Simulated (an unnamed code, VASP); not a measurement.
# Two plane-wave programs on Rb

The input INCAR:

```
SYSTEM = Rb
PREC = Accurate
ENCUT = 520
EDIFF = 1E-6
ISMEAR = -1
SIGMA = 0.056
LREAL = Auto
LASPH = .True.
NELM = 60
ALGO = Normal
ISIF = 2
LWAVE = .False.
LCHARG = .False.
GGA = PE
NBANDS = 106
KPAR = 2
NCORE = 2
```

The input KPOINTS:

```
regular mesh
0
Gamma
  2 2 2
  0 0 0
```

The input POSCAR:

```
Rb
1.0
   12.3645670000      0.0529360000      0.3053840000
    0.0529360000     12.8414620000      0.3546320000
    0.3053840000      0.3546320000     12.8215010000
Rb
20
Direct
    0.8405487585      0.2899277696      0.8971830274
    0.4341914093      0.6400652391      0.8469965162
    0.4294172472      0.1447269320      0.3731371413
    0.3419547510      0.8270352296      0.1683505109
    0.0839852346      0.3412281550      0.4464560349
    0.6572442682      0.0917454169      0.6305501384
    0.5252163495      0.3271371960      0.0618943840
    0.2702893427      0.7455901753      0.5826951310
    0.7407436056      0.5980253582      0.0813283546
    0.8594191407      0.1737531991      0.2008799834
    0.3833537422      0.3931041846      0.6621445620
    0.6615640530      0.9798430767      0.9548745812
    0.0323544334      0.0072617148      0.6536048850
    0.0397686254      0.9366272675      0.3204324290
    0.3378164280      0.0114256818      0.8409802982
    0.0296731789      0.5463638866      0.8148728232
    0.7933780417      0.7371997626      0.5855086303
    0.1724717905      0.3903627820      0.0594737250
    0.6992166570      0.4517930531      0.3689192074
    0.0027867995      0.8785676082      0.0046537207
```

Input for the unnamed code:

```yaml
crystal:
  lattice:
    - [12.364567, 0.052936, 0.305384]
    - [0.052936, 12.841462, 0.354632]
    - [0.305384, 0.354632, 12.821501]
  atoms:
    - { symbol: Rb, position: [0.8405487585, 0.2899277696, 0.8971830274] }
    - { symbol: Rb, position: [0.4341914093, 0.6400652391, 0.8469965162] }
    - { symbol: Rb, position: [0.4294172472, 0.144726932, 0.3731371413] }
    - { symbol: Rb, position: [0.341954751, 0.8270352296, 0.1683505109] }
    - { symbol: Rb, position: [0.0839852346, 0.341228155, 0.4464560349] }
    - { symbol: Rb, position: [0.6572442682, 0.0917454169, 0.6305501384] }
    - { symbol: Rb, position: [0.5252163495, 0.327137196, 0.061894384] }
    - { symbol: Rb, position: [0.2702893427, 0.7455901753, 0.582695131] }
    - { symbol: Rb, position: [0.7407436056, 0.5980253582, 0.0813283546] }
    - { symbol: Rb, position: [0.8594191407, 0.1737531991, 0.2008799834] }
    - { symbol: Rb, position: [0.3833537422, 0.3931041846, 0.662144562] }
    - { symbol: Rb, position: [0.661564053, 0.9798430767, 0.9548745812] }
    - { symbol: Rb, position: [0.0323544334, 0.0072617148, 0.653604885] }
    - { symbol: Rb, position: [0.0397686254, 0.9366272675, 0.320432429] }
    - { symbol: Rb, position: [0.337816428, 0.0114256818, 0.8409802982] }
    - { symbol: Rb, position: [0.0296731789, 0.5463638866, 0.8148728232] }
    - { symbol: Rb, position: [0.7933780417, 0.7371997626, 0.5855086303] }
    - { symbol: Rb, position: [0.1724717905, 0.390362782, 0.059473725] }
    - { symbol: Rb, position: [0.699216657, 0.4517930531, 0.3689192074] }
    - { symbol: Rb, position: [0.0027867995, 0.8785676082, 0.0046537207] }
basis:
  ecutwfc: 420
kpoints:
  mp_grid: { grid: [2, 2, 2] }
hamiltonian:
  xc: pbe
scf:
  occupations: { method: fermi_dirac, width: 0.056 }
output:
  forces: true
  stress: true
  eigenvalues: true
  populations: true
```

Alike in both runs: task single point; functional PBE; k mesh 2 × 2 × 2; occupations fermi-dirac, width 0.056 eV; no spin polarisation.

```csv
,VASP,unnamed code
version,VASP 6.6.1,unnamed code
potentials or method,"VASP PAW PBE potentials, release 64 (Rb_sv)","scalar-relativistic, plane waves, PAW"
plane-wave cutoff (eV),520,420
valence electrons in the cell,180,180
```

|  | VASP | unnamed code | unnamed code less VASP |
| --- | --- | --- | --- |
| gap on the k mesh at the Fermi level (eV) | none | none | - |
| rms of the force components (eV/Å) | 0.128 | 0.128 | -0.0001 |

Atom by atom the forces differ by 0.000 eV/Å (rms over components). A gap of «none» marks a metal or a gap that the smearing closes.

Time and hardware:

- unnamed code: 155 s of wall time on 2 threads of an Arm Neoverse N1, started by `dft run input.yaml --threads 2 --pin off --max-ram 5120MiB --backend cpu --events-out ev --progress --plain --runs-dir out`.

Each run was timed once on a host shared with other jobs, which can slow it. A run may also have computed things that aren't shown. The unnamed code was a development build.
